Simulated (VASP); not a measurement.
Wanted: the native input for a VASP 6.6.1 run.

```
Task                   : electric field gradients
Functional             : PBEsol
Potentials or basis    : VASP PAW PBE potentials, release 64 (V_sv)
Cutoff                 : 520 eV
k mesh                 : 16 × 16 × 16
Occupations            : fermi-dirac, width 0.05 eV
Spin                   : collinear spin, ferromagnetic start
Starting moments       : [1.5] μB
Dipole correction      : no
Further INCAR settings : ALGO = Normal; EDIFF = 1e-08; NBANDS = 16
```

The structure of V lies in POSCAR:

```
V
1.0
   -1.4988666745      1.4988666745      1.4988666745
    1.4988666745     -1.4988666745      1.4988666745
    1.4988666745      1.4988666745     -1.4988666745
V
1
Direct
    0.0000000000      0.0000000000      0.0000000000
```

One way to write it, as run:

INCAR

```
SYSTEM = V
PREC = Accurate
ENCUT = 520
EDIFF = 1E-8
ISMEAR = -1
SIGMA = 0.05
LREAL = .False.
LASPH = .True.
NELM = 150
ALGO = Normal
ISIF = 2
LWAVE = .False.
LCHARG = .False.
ISPIN = 2
MAGMOM = 1.5
LORBIT = 11
LMAXMIX = 4
GGA = PS
LEFG = .True.
NBANDS = 16
```

KPOINTS

```
regular mesh
0
Gamma
  16 16 16
  0 0 0
```

Potentials or basis: VASP PAW PBE potentials, release 64 (V_sv).

Launch:

```console
$ cat potpaw_PBE.64/V_sv/POTCAR > POTCAR
$ mpirun -np 1 vasp_std > vasp.out
```

Results of the run:

| Item | Value |
| --- | --- |
| Pressure | -6.8 GPa |
| Net moment | 0.00 μB per cell |
| Largest electric field gradient by atom | under 0.05 V/Å² on every atom |
| Valence electrons inside the program's atomic spheres | V 11.66 |

Caveat: the cell stands under tension; the moments typed at the start vanished in this run; the PAW data sets were made with another functional, which shifts forces and pressure a little.

Run time: 110 s on 1 thread of Intel Xeon 8259CL, on a shared host, peak memory 0.16 GiB.
